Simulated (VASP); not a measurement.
# ScTi2O2 (P6_3/mmc) in VASP: single point with PBE

Aim: the single point of ScTi2O2 with PBE.

Everything below comes from runs of VASP 6.6.1. Logs are shortened: lines on timing, memory, paths and dates and some standing lists are left out, and cuts for length are marked.

**1. The cell of the first run**

The structure is hexagonal, space group P6_3/mmc (No. 194). The conventional cell has a = 3.025 Å, b = 3.025 Å, c = 15.033 Å, α = 90.00°, β = 90.00°, γ = 120.00°. Sc (site symmetry -6m2) has 6 O at 2.22 Å within 2.9 Å. Ti (site symmetry 3m) has 3 O at 2.15 Å and 3 Ti at 2.85 Å within 2.9 Å. Within 2.8 Å of O (site symmetry 3m) lie 3 Ti at 2.15 Å and 3 Sc at 2.22 Å and 1 O at 2.75 Å.

**2. Single point, PBE**

File INCAR:

```
PREC = Accurate
ENCUT = 520
EDIFF = 1E-7
ISMEAR = 0
SIGMA = 0.1
LREAL = False
LASPH = True
NELM = 80
ALGO = Normal
ISIF = 2
LWAVE = False
LCHARG = False
GGA = PE
NBANDS = 58
```

File KPOINTS:

```
regular mesh
0
Gamma
  12 12 2
```

File POSCAR:

```
ScTi2O2
1.0
    3.0249096460      0.0000000000      0.0000000000
   -1.5124548230      2.6196485975      0.0000000000
    0.0000000000      0.0000000000     15.0328574559
Sc Ti O
2 4 4
Direct
    0.3333333333      0.6666666667      0.2500000000
    0.6666666667      0.3333333333      0.7500000000
    0.6666666667      0.3333333333      0.0750011767
    0.6666666667      0.3333333333      0.4249988233
    0.3333333333      0.6666666667      0.9249988233
    0.3333333333      0.6666666667      0.5750011767
    0.0000000000      0.0000000000      0.1586359265
    0.0000000000      0.0000000000      0.3413640735
    0.0000000000      0.0000000000      0.6586359265
    0.0000000000      0.0000000000      0.8413640735
```

Potentials or basis: VASP PAW PBE potentials, release 64 (Sc_sv, Ti_sv, O).

The run is started by

```
$ cat potpaw_PBE.64/Sc_sv/POTCAR potpaw_PBE.64/Ti_sv/POTCAR potpaw_PBE.64/O/POTCAR > POTCAR
$ mpirun -np 1 vasp_std > vasp.out
```

OUTCAR:

```text
PREC = Accurate
   ENCUT = 520
   EDIFF = 1E-7
   ISMEAR = 0
   LREAL = False
   LASPH = True
   NELM = 80
   ISIF = 2
   GGA = PE

 ion  position               nearest neighbor table
   1  0.333  0.667  0.250-   7 2.22   8 2.22   7 2.22   8 2.22   7 2.22   8 2.22   3 3.16   4 3.16
                             3 3.16   4 3.16   3 3.16   4 3.16
   2  0.667  0.333  0.750-   9 2.22  10 2.22   9 2.22  10 2.22   9 2.22  10 2.22   5 3.16   6 3.16
                             5 3.16   6 3.16   5 3.16   6 3.16
   3  0.667  0.333  0.075-   7 2.15   7 2.15   7 2.15   5 2.85   5 2.85   5 2.85   1 3.16   1 3.16
                             1 3.16
   4  0.667  0.333  0.425-   8 2.15   8 2.15   8 2.15   6 2.85   6 2.85   6 2.85   1 3.16   1 3.16
                             1 3.16
   5  0.333  0.667  0.925-  10 2.15  10 2.15  10 2.15   3 2.85   3 2.85   3 2.85   2 3.16   2 3.16
                             2 3.16
   6  0.333  0.667  0.575-   9 2.15   9 2.15   9 2.15   4 2.85   4 2.85   4 2.85   2 3.16   2 3.16
                             2 3.16
   7  0.000  0.000  0.159-   3 2.15   3 2.15   3 2.15   1 2.22   1 2.22   1 2.22
   8  0.000  0.000  0.341-   4 2.15   4 2.15   4 2.15   1 2.22   1 2.22   1 2.22
   9  0.000  0.000  0.659-   6 2.15   6 2.15   6 2.15   2 2.22   2 2.22   2 2.22
  10  0.000  0.000  0.841-   5 2.15   5 2.15   5 2.15   2 2.22   2 2.22   2 2.22

  LATTYP: Found a hexagonal cell.
 ALAT       =     3.0249096460
 C/A-ratio  =     4.9696880949

  Lattice vectors:

 A1 = (   3.0249096460,   0.0000000000,   0.0000000000)
 A2 = (  -1.5124548230,   2.6196485975,   0.0000000000)
 A3 = (   0.0000000000,   0.0000000000,  15.0328574559)

Analysis of symmetry for initial positions (statically):
=====================================================================
 Subroutine PRICEL returns:
 Original cell was already a primitive cell.

 Routine SETGRP: Setting up the symmetry group for a
 hexagonal supercell.

 Subroutine GETGRP returns: Found 24 space group operations
 (whereof 12 operations were pure point group operations)
 out of a pool of 24 trial point group operations.

The static configuration has the point symmetry D_3d.
 The point group associated with its full space group is D_6h.

Analysis of symmetry for dynamics (positions and initial velocities):
=====================================================================
 Subroutine PRICEL returns:
 Original cell was already a primitive cell.

 Routine SETGRP: Setting up the symmetry group for a
 hexagonal supercell.

 Subroutine GETGRP returns: Found 24 space group operations
 (whereof 12 operations were pure point group operations)
 out of a pool of 24 trial point group operations.

The dynamic configuration has the point symmetry D_3d.
 The point group associated with its full space group is D_6h.

 Subroutine INISYM returns: Found 24 space group operations
 (whereof 12 operations are pure point group operations),
 and found     1 'primitive' translations

----------------------------------------------------------------------------------------

                                     Primitive cell

  volume of cell :     119.1234

  direct lattice vectors                    reciprocal lattice vectors
     3.024909646  0.000000000  0.000000000     0.330588387  0.190865294  0.000000000
    -1.512454823  2.619648597  0.000000000     0.000000000  0.381730588  0.000000000
     0.000000000  0.000000000 15.032857456     0.000000000  0.000000000  0.066520953

  length of vectors
     3.024909646  3.024909646 15.032857456     0.381730588  0.381730588  0.066520953

  position of ions in fractional coordinates (direct lattice)
     0.333333333  0.666666667  0.250000000
     0.666666667  0.333333333  0.750000000
     0.666666667  0.333333333  0.075001177
     0.666666667  0.333333333  0.424998823
     0.333333333  0.666666667  0.924998823
     0.333333333  0.666666667  0.575001177
     0.000000000  0.000000000  0.158635926
     0.000000000  0.000000000  0.341364074
     0.000000000  0.000000000  0.658635926
     0.000000000  0.000000000  0.841364074

  ion indices of the primitive-cell ions
   primitive index   ion index
                 1           1
                 2           2
                 3           3
                 4           4
                 5           5
                 6           6
                 7           7
                 8           8
                 9           9
                10          10

----------------------------------------------------------------------------------------

 KPOINTS: regular mesh

Automatic generation of k-mesh.
 Grid dimensions read from file:
 generate k-points for:   12   12    2

 Generating k-lattice:

  Cartesian coordinates                     Fractional coordinates (reciprocal lattice)
     0.027549032  0.015905441  0.000000000     0.083333333 -0.000000000  0.000000000
     0.000000000  0.031810882  0.000000000     0.000000000  0.083333333  0.000000000
     0.000000000  0.000000000  0.033260476     0.000000000  0.000000000  0.500000000

  Length of vectors
     0.031810882  0.031810882  0.033260476

  Shift w.r.t. Gamma in fractional coordinates (k-lattice)
     0.000000000  0.000000000  0.000000000

 Subroutine IBZKPT returns following result:
 ===========================================

 Found     38 irreducible k-points:

 Following reciprocal coordinates:
            Coordinates               Weight
  0.000000  0.000000  0.000000      1.000000
  0.083333  0.000000  0.000000      6.000000
  0.166667  0.000000  0.000000      6.000000
  0.250000  0.000000  0.000000      6.000000
  0.333333  0.000000  0.000000      6.000000
  0.416667  0.000000  0.000000      6.000000
[... 16 lines left out ...]
  0.250000  0.000000  0.500000      6.000000
  0.333333  0.000000  0.500000      6.000000
 [... further k-points ...]
   k-points           NKPTS =     38   k-points in BZ     NKDIM =     38   number of bands    NBANDS=     58
   number of dos      NEDOS =    301   number of ions     NIONS =     10
   total plane-waves  NPLWV =  64512
   dimension x,y,z NGX =    24 NGY =   24 NGZ =  112
   dimension x,y,z NGXF=    48 NGYF=   48 NGZF=  224
   ions per type =               2   4   4
   NGX,Y,Z   is equivalent  to a cutoff of  13.19, 13.19, 12.39 a.u.
   NGXF,Y,Z  is equivalent  to a cutoff of  26.38, 26.38, 24.77 a.u.
 SYSTEM =  unknown system
   PREC   = accura    normal or accurate (medium, high low for compatibility)
   ISTART =      0    job   : 0-new  1-cont  2-samecut
   ICHARG =      2    charge: 1-file 2-atom 10-const
   ISPIN  =      1    spin polarized calculation?
   LNONCOLLINEAR =      F non collinear calculations
   LSORBIT =      F    spin-orbit coupling
   LASPH  =      T    aspherical Exc in radial PAW
   ENCUT  =  520.0 eV  38.22 Ry    6.18 a.u.   5.62  5.62 27.95*2*pi/ulx,y,z
   NELM   =     80;   NELMIN=  2; NELMDL= -5     # of ELM steps
   EDIFF  = 0.1E-06   stopping-criterion for ELM
   LREAL  =      F    real-space projection
   EDIFFG = 0.1E-05   stopping-criterion for IOM
   NSW    =      0    number of steps for IOM
   IBRION =     -1    ionic relax: 0-MD 1-quasi-New 2-CG
   NFREE  =      0    steps in history (QN), initial steepest desc. (CG)
   ISIF   =      2    stress and relaxation
   ISYM   =      2    0-nonsym 1-usesym 2-fastsym
   POTIM  = 0.5000    time-step for ionic-motion
   TEBEG  =    0.0;   TEEND  =   0.0 temperature during run
   PSTRESS=    0.0 pullay stress
   NELECT =      94.0000    total number of electrons
   NUPDOWN=      -1.0000    fix difference up-down
   EMIN   =  10.00;   EMAX   =-10.00  energy-range for DOS
   EFERMI =   0.00;   METHOD = LEGACY
   ISMEAR =     0;   SIGMA  =   0.10  broadening in eV -4-tet -1-fermi 0-gaus
   EFERMI_NEDOS =   21; number of points for ismear=-14 and -15
   IALGO  =     38    algorithm
   IMIX   =      4    mixing-type and parameters
     AMIX     =   0.40;   BMIX     =  1.00
     AMIX_MAG =   1.60;   BMIX_MAG =  1.00
  volume/ion in A,a.u.               =      11.91        80.39
  Fermi-wavevector in a.u.,A,eV,Ry     =   1.512813  2.858801 31.138318  2.288602
  Thomas-Fermi vector in A             =   2.622687
   LORBIT       =      0    0 simple, 1 ext, 2 COOP (PROOUT), +10 PAW based schemes
   GGA     = PE    functional components
   LHFCALC =     F    Hartree Fock is set to
   AEXX    =    0.0000 exact exchange contribution
   IVDW    =     0    specifies the selected vdW correction
   LEPSILON=     F    determine dielectric tensor
   LRPA    =     F    only Hartree local field effects (RPA)
 non-spin polarized calculation
 Gauss-broadening in eV      SIGMA  =   0.10
  energy-cutoff  :      520.00
  volume of cell :      119.12
 maximum number of plane-waves:      3243
 NGX is ok and might be reduce to    24

 number of electron      94.0000032 magnetization

 Free energy of the ion-electron system (eV)
  ---------------------------------------------------
  ext. energy  EPLUGINS =         0.00000000
  ---------------------------------------------------
  free energy    TOTEN  =       -85.83931840 eV

  energy without entropy =      -85.81466682  energy(sigma->0) =      -85.82699261

 E-fermi :   8.9046     XC(G=0): -12.0940

 val. band max:        8.8878171791   @ k =   0.1667   0.1667   0.0000
 cond. band min:       8.9097568912   @ k =   0.1667   0.1667   0.0000
 fundamental gap:      0.0219397120
 Fermi energy:         8.9045635807

 k-point     1 :       0.0000    0.0000    0.0000
  band No.  band energies     occupation
      1     -48.3542      2.00000
      2     -48.3541      2.00000
      3     -48.2824      2.00000
      4     -48.2824      2.00000
      5     -40.9691      2.00000
      6     -40.9691      2.00000
[... 50 lines left out ...]
     57      10.2816      0.00000
     58      10.3689      0.00000

 k-point     2 :       0.0833    0.0000    0.0000
  band No.  band energies     occupation
      1     -48.3495      2.00000
      2     -48.3495      2.00000
      3     -48.2799      2.00000
      4     -48.2799      2.00000
      5     -40.9615      2.00000
      6     -40.9615      2.00000
[... 1337 lines left out ...]
      2     -48.2988      2.00000
      3     -48.2575      2.00000
      4     -48.2575      2.00000
      5     -40.8831      2.00000
      6     -40.8831      2.00000
[... 50 lines left out ...]
     57      11.1788      0.00000
     58      11.2169      0.00000

 [... further k-points ...]
[... 5 lines left out ...]
  --------------------------------------------------------------------------------------
  -------------------------------------------------------------------------------------
  Total        0.4073153      0.4073153      0.4142282      0.0000000     -0.0000000     -0.0000000
  in kB        5.4782808      5.4782808      5.5712581      0.0000000     -0.0000000     -0.0000000
  external PRESSURE =       5.5092733 kB  Pullay stress =       0.0000000 kB

 VOLUME and BASIS-vectors are now :
 -----------------------------------------------------------------------------
  energy-cutoff  :      520.00
  volume of cell :      119.12
      direct lattice vectors                 reciprocal lattice vectors
     3.024909646  0.000000000  0.000000000     0.330588387  0.190865294  0.000000000
    -1.512454823  2.619648597  0.000000000     0.000000000  0.381730588  0.000000000
     0.000000000  0.000000000 15.032857456     0.000000000  0.000000000  0.066520953

 POSITION                                       TOTAL-FORCE (eV/Angst)
 -----------------------------------------------------------------------------------
     -0.00000      1.74643      3.75821         0.000000      0.000000      0.000000
      1.51245      0.87322     11.27464        -0.000000     -0.000000      0.000000
      1.51245      0.87322      1.12748        -0.000000      0.000000     -0.044508
      1.51245      0.87322      6.38895        -0.000000     -0.000000      0.044508
     -0.00000      1.74643     13.90538         0.000000     -0.000000      0.044508
     -0.00000      1.74643      8.64391         0.000000      0.000000     -0.044508
      0.00000      0.00000      2.38475        -0.000000      0.000000     -0.025208
      0.00000      0.00000      5.13168        -0.000000      0.000000      0.025208
      0.00000      0.00000      9.90118         0.000000      0.000000     -0.025208
      0.00000      0.00000     12.64811         0.000000     -0.000000      0.025208
 -----------------------------------------------------------------------------------
    total drift:                               -0.000001      0.000001     -0.000000

  FREE ENERGIE OF THE ION-ELECTRON SYSTEM (eV)
  ---------------------------------------------------
  free  energy   TOTEN  =       -85.8393184034 eV

  energy  without entropy=      -85.8146668238  energy(sigma->0) =      -85.82699261
```

Wall time 2.9 min (1 thread of Intel Xeon 6975P-C (Granite Rapids), shared host); peak memory 0.37 GiB.

What came out:

```yaml
Free_energy: -85.8393 eV
Pressure: 0.6 GPa
Largest_force: 0.045 eV/Å
Band_gap_on_the_k_mesh: zero (bands 47 and 48 overlap by 0.92 eV)
```

Forces in eV/Å, atoms in the order of the input:
```
Sc   0.000  0.000  0.000
Sc   0.000  0.000  0.000
Ti   0.000  0.000 -0.045
Ti   0.000  0.000  0.045
Ti   0.000  0.000  0.045
Ti   0.000  0.000 -0.045
O    0.000  0.000 -0.025
O    0.000  0.000  0.025
O    0.000  0.000 -0.025
O    0.000  0.000  0.025
```

Levels at points of the mesh, in eV from the Fermi level:
```csv
k point,band 44,band 45,band 46,band 47,band 48,band 49,band 50,band 51
"(0.00, 0.00, 0.00)",-0.41,0.14,0.35,0.35,0.62,0.62,0.74,0.74
"(0.50, 0.00, 0.00)",-1.20,-1.02,-0.72,-0.57,-0.04,0.61,1.30,1.33
"(0.00, 0.00, 0.50)",-0.77,0.43,0.43,0.43,0.43,0.47,0.47,1.06
"(0.50, 0.00, 0.50)",-1.22,-0.82,-0.82,-0.42,-0.42,1.02,1.02,1.33
```

The gap in the log of VASP goes by the Fermi energy; the results here count the filled bands.